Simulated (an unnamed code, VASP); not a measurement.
Given: the input of a run of VASP 6.6.1 on Cd3Se.

File INCAR:

```
PREC = Accurate ; ENCUT = 520
EDIFF = 1E-6 ; ISMEAR = -1
SIGMA = 0.05 ; LREAL = False
LASPH = True ; NELM = 80
ALGO = Normal ; ISIF = 2
LWAVE = False ; LCHARG = True
LELF = True ; LVHAR = True
NBANDS = 29
```

Contents of KPOINTS:

```
regular mesh
0
Gamma
  9 9 9
```

File POSCAR:

```
Cd3Se
1.0
   -2.0133691727      2.0133691727      6.0048120774
    2.0133691727     -2.0133691727      6.0048120774
    2.0133691727      2.0133691727     -6.0048120774
Cd Se
3 1
Direct
    0.5000000000      0.5000000000      0.0000000000
    0.2500000000      0.7500000000      0.5000000000
    0.7500000000      0.2500000000      0.5000000000
    0.0000000000      0.0000000000      0.0000000000
```

Potentials or basis: VASP PAW LDA potentials, release 64 (Cd, Se).

Command:

```bash
$ cat potpaw_LDA.64/Cd/POTCAR potpaw_LDA.64/Se/POTCAR > POTCAR
$ mpirun -np 1 vasp_std > vasp.out
```

Q: Set up the same calculation for the unnamed code. Potentials there: all-electron LAPW, scalar-relativistic.

A: As run (the cutoff follows the program's own potentials):

The input input.yaml:

```yaml
crystal:
  lattice:
    - [-2.0133691727, 2.0133691727, 6.0048120774]
    - [2.0133691727, -2.0133691727, 6.0048120774]
    - [2.0133691727, 2.0133691727, -6.0048120774]
  atoms:
    - { symbol: Cd, position: [0.5, 0.5, 0.0] }
    - { symbol: Cd, position: [0.25, 0.75, 0.5] }
    - { symbol: Cd, position: [0.75, 0.25, 0.5] }
    - { symbol: Se, position: [0.0, 0.0, 0.0] }
kpoints:
  mp_grid: { grid: [9, 9, 9] }
scf:
  occupations: { method: fermi_dirac, width: 0.05 }
hamiltonian:
  xc: lda
  pseudopotentials: { kind: all_electron, lapw: { basis_error: 0.002 } }
output:
  forces: true
  stress: true
  eigenvalues: true
```

Potentials or basis: all-electron LAPW, scalar-relativistic.

Run with:

```sh
$ dft run input.yaml --threads 2 --pin off --max-ram 8192MiB --backend cpu --events-out ev --progress --plain --runs-dir out
```

Both were run:

|  | VASP | unnamed code | unnamed code less VASP |
| --- | --- | --- | --- |
| gap on the k mesh at the Fermi level (eV) | none | none | - |
| pressure (GPa) | -4.0 | -4.4 | -0.34 |
| traceless stress, the component that is largest in VASP (GPa) | 1.67 | 1.91 | +0.244 |

LDA's correlation is that of Perdew and Zunger in VASP and of Perdew and Wang (1992) in the unnamed code. A gap of «none» marks a metal or a gap that the smearing closes. The unnamed code ran all-electron here, and VASP with PAW potentials.

Run times:

|  | VASP | unnamed code |
| --- | --- | --- |
| wall time | not given | 12 s |
| run on | 1 core | 2 threads |
| processor | Intel Xeon 8259CL | AMD EPYC 9R45 (Zen 5) |
| launch command | `mpirun -np 1 vasp_std > vasp.out` | `dft run input.yaml --threads 2 --pin off --max-ram 8192MiB --backend cpu --events-out ev --progress --plain --runs-dir out` |

Each time is that of a single run on a shared host, so it is rough. A time includes anything else that the run computed. The unnamed code was a development build.
